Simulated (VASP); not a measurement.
## MgSe: single point with PBEsol

Crystal: MgSe.

```
Mg Se
1.0
     0.00000    2.79364    2.58922
     2.79364    0.00000    2.58922
     2.79364    2.79364    0.00000
Mg Se
1 1
Direct
  0.00000 0.00000 0.00000
  0.50000 0.50000 0.50000
```

This cell differs from its parent crystal: strain +0.025 along x and y, -0.050 along z.

| Quantity | Value |
| --- | --- |
| Program | VASP 6.6.1 |
| Task | single point |
| Functional | PBEsol |
| Potentials or basis | VASP PAW PBE potentials, release 64 (Mg, Se) |
| Cutoff | 600 eV |
| k mesh | 8 × 8 × 8 |
| Occupations | gaussian, width 0.05 eV |
| Spin | no spin polarisation |
| Dipole correction | no |
| Further INCAR settings | ALGO = Normal; EDIFF = 1e-06; NBANDS = 11 |

* Pressure: 0.8 GPa
* Band gap on the k mesh: 1.48 eV, indirect (least direct gap 2.39 eV)

Stress tensor (GPa, compression positive):
```
-1.85  0.00  0.00
 0.00 -1.85  0.00
 0.00  0.00  6.19
```

Levels at points of the mesh, in eV from the valence-band top:
```csv
k point,band 1,band 2,band 3,band 4,band 5,band 6,band 7,band 8
"(0.00, 0.00, 0.00)",-13.13,-0.42,0.00,0.00,2.39,7.00,7.00,7.72
"(0.50, 0.00, 0.00)",-11.99,-5.15,-0.85,-0.64,3.52,5.54,6.46,8.55
"(0.50, 0.50, 0.00)",-11.51,-4.40,-2.17,-2.17,1.48,3.52,11.74,11.74
"(0.50, 0.00, 0.50)",-11.75,-4.48,-2.16,-1.48,1.80,3.83,11.07,11.24
```

Wall time 30 s on 1 thread of Intel Xeon 6975P-C (shared host), peak memory 0.19 GiB.

Caveat: the cell differs from its parent crystal (strain +0.025 along x and y, -0.050 along z); the PAW data sets were made with another functional, which shifts forces and pressure a little. A k mesh can miss the band edges.
